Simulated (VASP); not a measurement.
# MgSe (F-43m) in VASP: single point with r2SCAN

Aim: the single point of MgSe with r2SCAN.

All numbers are computed with VASP 6.6.1; they aren't measurements. Logs are shortened: lines on timing, memory, paths and dates and some standing lists are left out, and cuts for length are marked.

### 1 The cell of the first run

The structure is cubic, space group F-43m (No. 216). Conventional cell: a = 5.938 Å, b = 5.938 Å, c = 5.938 Å, α = 90.00°, β = 90.00°, γ = 90.00°. Within 3.4 Å of Mg (site symmetry -43m) lie 4 Se at 2.57 Å. Se (site symmetry -43m) has 4 Mg at 2.57 Å within 3.4 Å.

### 2 Single point, r2SCAN

POSCAR reads:

```
MgSe
1.0
    0.0000000000      2.9689276942      2.9689276942
    2.9689276942      0.0000000000      2.9689276942
    2.9689276942      2.9689276942      0.0000000000
Mg Se
1 1
Direct
    0.0000000000      0.0000000000      0.0000000000
    0.2500000000      0.2500000000      0.2500000000
```

INCAR.step1 reads:

```
ALGO = Normal
EDIFF = 1E-5
ENCUT = 660
GGA = PE
GGA_COMPAT = False
ISMEAR = 0
LASPH = True
LCHARG = False
LREAL = False
LWAVE = True
NBANDS = 11
NELM = 120
PREC = Accurate
SIGMA = 0.1
```

INCAR.step2 reads:

```
ALGO = Normal
EDIFF = 1E-6
ENCUT = 660
GGA_COMPAT = False
ISIF = 2
ISMEAR = 0
ISTART = 1
LASPH = True
LCHARG = False
LMIXTAU = True
LREAL = False
LWAVE = False
METAGGA = R2SCAN
NBANDS = 11
NELM = 120
PREC = Accurate
SIGMA = 0.1
```

KPOINTS reads:

```
k-points
0
Gamma
  6 6 6
```

Potentials or basis: VASP PAW PBE potentials, release 64 (Mg, Se).

Command:

```bash
$ cat potpaw_PBE.64/Mg/POTCAR potpaw_PBE.64/Se/POTCAR > POTCAR
$ cp INCAR.step1 INCAR
$ mpirun -np 1 vasp_std > vasp.out
$ cp INCAR.step2 INCAR
$ mpirun -np 1 vasp_std > vasp.out
```

OUTCAR:

```text
EDIFF = 1E-6
   ENCUT = 660
   ISIF = 2
   ISMEAR = 0
   ISTART = 1
   LASPH = True
   LREAL = False
   METAGGA = R2SCAN
   NELM = 120
   PREC = Accurate

 ion  position               nearest neighbor table
   1  0.000  0.000  0.000-   2 2.57   2 2.57   2 2.57   2 2.57
   2  0.250  0.250  0.250-   1 2.57   1 2.57   1 2.57   1 2.57

  LATTYP: Found a face centered cubic cell.
 ALAT       =     5.9378553884

  Lattice vectors:

 A1 = (   0.0000000000,   2.9689276942,   2.9689276942)
 A2 = (   2.9689276942,   0.0000000000,   2.9689276942)
 A3 = (   2.9689276942,   2.9689276942,   0.0000000000)

Analysis of symmetry for initial positions (statically):
=====================================================================
 Subroutine PRICEL returns:
 Original cell was already a primitive cell.

 Routine SETGRP: Setting up the symmetry group for a
 face centered cubic supercell.

 Subroutine GETGRP returns: Found 24 space group operations
 (whereof 24 operations were pure point group operations)
 out of a pool of 48 trial point group operations.

The static configuration has the point symmetry T_d .

Analysis of symmetry for dynamics (positions and initial velocities):
=====================================================================
 Subroutine PRICEL returns:
 Original cell was already a primitive cell.

 Routine SETGRP: Setting up the symmetry group for a
 face centered cubic supercell.

 Subroutine GETGRP returns: Found 24 space group operations
 (whereof 24 operations were pure point group operations)
 out of a pool of 48 trial point group operations.

The dynamic configuration has the point symmetry T_d .

 Subroutine INISYM returns: Found 24 space group operations
 (whereof 24 operations are pure point group operations),
 and found     1 'primitive' translations

----------------------------------------------------------------------------------------

                                     Primitive cell

  volume of cell :      52.3394

  direct lattice vectors                    reciprocal lattice vectors
     0.000000000  2.968927694  2.968927694    -0.168410972  0.168410972  0.168410972
     2.968927694  0.000000000  2.968927694     0.168410972 -0.168410972  0.168410972
     2.968927694  2.968927694  0.000000000     0.168410972  0.168410972 -0.168410972

  length of vectors
     4.198697811  4.198697811  4.198697811     0.291696361  0.291696361  0.291696361

  position of ions in fractional coordinates (direct lattice)
     0.000000000  0.000000000  0.000000000
     0.250000000  0.250000000  0.250000000

  ion indices of the primitive-cell ions
   primitive index   ion index
                 1           1
                 2           2

----------------------------------------------------------------------------------------

 KPOINTS: k-points

Automatic generation of k-mesh.
 Grid dimensions read from file:
 generate k-points for:    6    6    6

 Generating k-lattice:

  Cartesian coordinates                     Fractional coordinates (reciprocal lattice)
    -0.028068495  0.028068495  0.028068495     0.166666667  0.000000000  0.000000000
     0.028068495 -0.028068495  0.028068495     0.000000000  0.166666667  0.000000000
     0.028068495  0.028068495 -0.028068495     0.000000000  0.000000000  0.166666667

  Length of vectors
     0.048616060  0.048616060  0.048616060

  Shift w.r.t. Gamma in fractional coordinates (k-lattice)
     0.000000000  0.000000000  0.000000000

 Subroutine IBZKPT returns following result:
 ===========================================

 Found     16 irreducible k-points:

 Following reciprocal coordinates:
            Coordinates               Weight
  0.000000  0.000000  0.000000      1.000000
  0.166667  0.000000  0.000000      8.000000
  0.333333  0.000000  0.000000      8.000000
  0.500000  0.000000  0.000000      4.000000
  0.166667  0.166667  0.000000      6.000000
  0.333333  0.166667  0.000000     24.000000
[... 8 lines left out ...]
 -0.333333  0.333333  0.166667     24.000000
 -0.333333  0.500000  0.166667     12.000000
   k-points           NKPTS =     16   k-points in BZ     NKDIM =     16   number of bands    NBANDS=     11
   number of dos      NEDOS =    301   number of ions     NIONS =      2
   total plane-waves  NPLWV =  46656
   dimension x,y,z NGX =    36 NGY =   36 NGZ =   36
   dimension x,y,z NGXF=    72 NGYF=   72 NGZF=   72
   ions per type =               1   1
   NGX,Y,Z   is equivalent  to a cutoff of  14.25, 14.25, 14.25 a.u.
   NGXF,Y,Z  is equivalent  to a cutoff of  28.51, 28.51, 28.51 a.u.
 SYSTEM =  unknown system
   PREC   = accura    normal or accurate (medium, high low for compatibility)
   ISTART =      1    job   : 0-new  1-cont  2-samecut
   ICHARG =      0    charge: 1-file 2-atom 10-const
   ISPIN  =      1    spin polarized calculation?
   LNONCOLLINEAR =      F non collinear calculations
   LSORBIT =      F    spin-orbit coupling
   LASPH  =      T    aspherical Exc in radial PAW
   ENCUT  =  660.0 eV  48.51 Ry    6.96 a.u.   8.80  8.80  8.80*2*pi/ulx,y,z
   NELM   =    120;   NELMIN=  2; NELMDL=  0     # of ELM steps
   EDIFF  = 0.1E-05   stopping-criterion for ELM
   LREAL  =      F    real-space projection
   EDIFFG = 0.1E-04   stopping-criterion for IOM
   NSW    =      0    number of steps for IOM
   IBRION =     -1    ionic relax: 0-MD 1-quasi-New 2-CG
   NFREE  =      0    steps in history (QN), initial steepest desc. (CG)
   ISIF   =      2    stress and relaxation
   ISYM   =      2    0-nonsym 1-usesym 2-fastsym
   POTIM  = 0.5000    time-step for ionic-motion
   TEBEG  =    0.0;   TEEND  =   0.0 temperature during run
   PSTRESS=    0.0 pullay stress
   NELECT =       8.0000    total number of electrons
   NUPDOWN=      -1.0000    fix difference up-down
   EMIN   =  10.00;   EMAX   =-10.00  energy-range for DOS
   EFERMI =   0.00;   METHOD = LEGACY
   ISMEAR =     0;   SIGMA  =   0.10  broadening in eV -4-tet -1-fermi 0-gaus
   EFERMI_NEDOS =   21; number of points for ismear=-14 and -15
   IALGO  =     38    algorithm
   IMIX   =      4    mixing-type and parameters
     AMIX     =   0.40;   BMIX     =  1.00
     AMIX_MAG =   1.60;   BMIX_MAG =  1.00
  volume/ion in A,a.u.               =      26.17       176.60
  Fermi-wavevector in a.u.,A,eV,Ry     =   0.875310  1.654096 10.424342  0.766168
  Thomas-Fermi vector in A             =   1.994963
   LORBIT       =      0    0 simple, 1 ext, 2 COOP (PROOUT), +10 PAW based schemes
   METAGGA = R2SCAN    functional components
   LHFCALC =     F    Hartree Fock is set to
   AEXX    =    0.0000 exact exchange contribution
   IVDW    =     0    specifies the selected vdW correction
   LEPSILON=     F    determine dielectric tensor
   LRPA    =     F    only Hartree local field effects (RPA)
 non-spin polarized calculation
 Gauss-broadening in eV      SIGMA  =   0.10
  energy-cutoff  :      660.00
  volume of cell :       52.34
 maximum number of plane-waves:      2044
   NGX = 17   NGY = 17   NGZ = 17

 number of electron       8.0000000 magnetization

 Free energy of the ion-electron system (eV)
  ---------------------------------------------------
  ext. energy  EPLUGINS =         0.00000000
  ---------------------------------------------------
  free energy    TOTEN  =       -21.39919750 eV

  energy without entropy =      -21.39919750  energy(sigma->0) =      -21.39919750

 E-fermi :   0.8767     XC(G=0):  -8.5543

 val. band max:        0.3853384286   @ k =   0.0000   0.0000   0.0000
 cond. band min:       3.7252019215   @ k =   0.0000   0.0000   0.0000
 fundamental gap:      3.3398634929
 Fermi energy:         0.8767290989

 k-point     1 :       0.0000    0.0000    0.0000
  band No.  band energies     occupation
      1     -11.6310      2.00000
      2       0.3853      2.00000
      3       0.3853      2.00000
      4       0.3853      2.00000
      5       3.7252      0.00000
      6       8.1636      0.00000
      7       8.1636      0.00000
      8       8.1636      0.00000
      9      11.3311      0.00000
     10      11.3311      0.00000
     11      13.0402      0.00000

 k-point     2 :       0.1667    0.0000    0.0000
  band No.  band energies     occupation
      1     -11.4991      2.00000
      2      -0.7529      2.00000
      3       0.2836      2.00000
      4       0.2836      2.00000
      5       4.7747      0.00000
      6       7.9837      0.00000
      7       8.4257      0.00000
      8       8.4257      0.00000
      9      10.6354      0.00000
     10      10.6354      0.00000
     11      12.5601      0.00000

 k-point     3 :       0.3333    0.0000    0.0000
  band No.  band energies     occupation
      1     -11.2086      2.00000
      2      -2.2345      2.00000
      3       0.0997      2.00000
      4       0.0997      2.00000
      5       5.3608      0.00000
      6       8.1901      0.00000
      7       8.1901      0.00000
      8       8.7497      0.00000
      9      11.5770      0.00000
     10      11.5770      0.00000
     11      11.9385      0.00000

 k-point     4 :       0.5000    0.0000    0.0000
  band No.  band energies     occupation
      1     -11.0468      2.00000
      2      -2.8381      2.00000
      3       0.0158      2.00000
      4       0.0158      2.00000
      5       5.3046      0.00000
      6       7.9142      0.00000
      7       7.9142      0.00000
      8       9.2035      0.00000
      9      12.9102      0.00000
     10      13.9034      0.00000
     11      13.9034      0.00000
[... 127 lines left out ...]
 k-point    14 :       0.5000    0.3333    0.1667
  band No.  band energies     occupation
      1     -11.0104      2.00000
      2      -2.1686      2.00000
      3      -1.0145      2.00000
      4      -0.3712      2.00000
      5       6.1045      0.00000
      6       7.3447      0.00000
      7       7.8550      0.00000
      8      10.2827      0.00000
      9      11.1063      0.00000
     10      13.6143      0.00000
     11      14.9836      0.00000

 k-point    15 :      -0.3333    0.3333    0.1667
  band No.  band energies     occupation
      1     -10.9006      2.00000
      2      -2.2774      2.00000
      3      -1.3698      2.00000
      4      -0.5814      2.00000
      5       6.2146      0.00000
      6       7.3193      0.00000
      7       8.9286      0.00000
      8       9.7247      0.00000
      9      11.3146      0.00000
     10      13.4264      0.00000
     11      14.8314      0.00000

 k-point    16 :      -0.3333    0.5000    0.1667
  band No.  band energies     occupation
      1     -10.8505      2.00000
      2      -2.2541      2.00000
      3      -1.2625      2.00000
      4      -0.9532      2.00000
      5       5.4170      0.00000
      6       7.1720      0.00000
      7       9.5927      0.00000
      8      10.0103      0.00000
      9      12.8248      0.00000
     10      14.3117      0.00000
     11      14.6891      0.00000

------------------------ aborting loop because EDIFF is reached ----------------------------------------

  FORCE on cell =-STRESS in cart. coord.  units (eV):
  Direction    XX          YY          ZZ          XY          YZ          ZX
  --------------------------------------------------------------------------------------
  -------------------------------------------------------------------------------------
  Total        0.0075425      0.0075425      0.0075425      0.0000000      0.0000000      0.0000000
  in kB        0.2308855      0.2308855      0.2308855      0.0000000      0.0000000      0.0000000
  external PRESSURE =       0.2308855 kB  Pullay stress =       0.0000000 kB

 VOLUME and BASIS-vectors are now :
 -----------------------------------------------------------------------------
  energy-cutoff  :      660.00
  volume of cell :       52.34
      direct lattice vectors                 reciprocal lattice vectors
     0.000000000  2.968927694  2.968927694    -0.168410972  0.168410972  0.168410972
     2.968927694  0.000000000  2.968927694     0.168410972 -0.168410972  0.168410972
     2.968927694  2.968927694  0.000000000     0.168410972  0.168410972 -0.168410972

 POSITION                                       TOTAL-FORCE (eV/Angst)
 -----------------------------------------------------------------------------------
      0.00000      0.00000      0.00000        -0.000000      0.000000      0.000000
      1.48446      1.48446      1.48446         0.000000     -0.000000     -0.000000
 -----------------------------------------------------------------------------------
    total drift:                                0.000000      0.000000      0.000000

  FREE ENERGIE OF THE ION-ELECTRON SYSTEM (eV)
  ---------------------------------------------------
  free  energy   TOTEN  =       -21.3991975044 eV

  energy  without entropy=      -21.3991975044  energy(sigma->0) =      -21.39919750
```

Run time: 45 s. Hardware: 1 thread of Intel Xeon Platinum 8375C at 2.90GHz (Ice Lake), shared host; peak memory 0.22 GiB.

Results:

```
Free energy            : -21.3992 eV
Pressure               : 0.0 GPa
Band gap on the k mesh : 3.34 eV, direct
```

Caveat: the PAW data sets were made with another functional, which shifts forces and pressure a little. r2SCAN opens gaps a little over a GGA but as a rule still falls short of measured ones.
